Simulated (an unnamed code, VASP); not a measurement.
**ZnO: VASP beside the unnamed code**

```
CELL_PARAMETERS angstrom
9.75000 0.00000 0.00000
0.00000 10.41400 0.00000
0.00000 0.00000 22.06736
ATOMIC_POSITIONS crystal
Zn 0.16667 0.00000 0.11329
Zn 0.00000 0.25000 0.15580
Zn 0.00016 0.00164 0.24292
Zn 0.16679 0.25319 0.28229
Zn 0.16700 0.00302 0.37458
Zn 0.00032 0.27136 0.39877
Zn 0.16667 0.50000 0.11329
Zn 0.00000 0.75000 0.15580
Zn 0.99997 0.50171 0.24289
Zn 0.16665 0.75304 0.28233
Zn 0.16651 0.50296 0.37459
Zn 0.99995 0.77180 0.39882
Zn 0.50000 0.00000 0.11329
Zn 0.33333 0.25000 0.15580
Zn 0.33342 0.00167 0.24292
Zn 0.50010 0.25302 0.28232
Zn 0.50029 0.00297 0.37457
Zn 0.33367 0.27164 0.39878
Zn 0.50000 0.50000 0.11329
Zn 0.33333 0.75000 0.15580
Zn 0.33332 0.50167 0.24293
Zn 0.50002 0.75318 0.28226
Zn 0.49991 0.50307 0.37454
Zn 0.33324 0.77150 0.39877
Zn 0.83333 0.00000 0.11329
Zn 0.66667 0.25000 0.15580
Zn 0.66679 0.00171 0.24288
Zn 0.83349 0.25311 0.28233
Zn 0.83347 0.00298 0.37453
Zn 0.66689 0.27181 0.39879
Zn 0.83333 0.50000 0.11329
Zn 0.66667 0.75000 0.15580
Zn 0.66662 0.50160 0.24292
Zn 0.83329 0.75311 0.28231
Zn 0.83336 0.50298 0.37454
Zn 0.66662 0.77143 0.39879
O 0.16667 0.18850 0.11329
O 0.00000 0.43850 0.15580
O 0.00012 0.19130 0.24284
O 0.16663 0.44306 0.28504
O 0.16699 0.19315 0.37028
O 0.99990 0.44714 0.41362
O 0.16667 0.68850 0.11329
O 0.00000 0.93850 0.15580
O 0.99999 0.69134 0.24284
O 0.16679 0.94297 0.28507
O 0.16653 0.69312 0.37035
O 0.00024 0.94760 0.41362
O 0.50000 0.18850 0.11329
O 0.33333 0.43850 0.15580
O 0.33342 0.19130 0.24284
O 0.49998 0.44295 0.28505
O 0.50030 0.19316 0.37032
O 0.33325 0.44741 0.41359
O 0.50000 0.68850 0.11329
O 0.33333 0.93850 0.15580
O 0.33335 0.69132 0.24284
O 0.50014 0.94307 0.28503
O 0.49996 0.69319 0.37026
O 0.33364 0.94728 0.41362
O 0.83333 0.18850 0.11329
O 0.66667 0.43850 0.15580
O 0.66680 0.19136 0.24284
O 0.83333 0.44302 0.28502
O 0.83345 0.19316 0.37032
O 0.66662 0.44758 0.41364
O 0.83333 0.68850 0.11329
O 0.66667 0.93850 0.15580
O 0.66668 0.69127 0.24284
O 0.83344 0.94302 0.28501
O 0.83343 0.69316 0.37032
O 0.66693 0.94722 0.41363
```

Alike in both runs: task single point; functional LDA; k mesh 1 × 1 × 1; occupations gaussian, width 0.03 eV; no spin polarisation.

|  | VASP | unnamed code |
| --- | --- | --- |
| version | VASP 6.6.1 | unnamed code |
| potentials or method | VASP PAW LDA potentials, release 64 (Zn, O) | scalar-relativistic, plane waves, PAW |
| plane-wave cutoff (eV) | 520 | 420 |
| valence electrons in the cell | 648 | 648 |

VASP gave:

```
rms of the force components (eV/Å) : 0.445
```

Task: What did the unnamed code give for the same quantities?

Result: rms of the force components (eV/Å): 0.462.

LDA's correlation is that of Perdew and Zunger in VASP and of Perdew and Wang (1992) in the unnamed code.

How long it took:

- unnamed code: 12 s of wall time on 1 NVIDIA H100 GPU, with 4 threads of an AMD EPYC 7R13 (Zen 3).

Each run was timed once on a shared host, so it is rough. A run may also have computed things that aren't shown. The unnamed code was a development build.
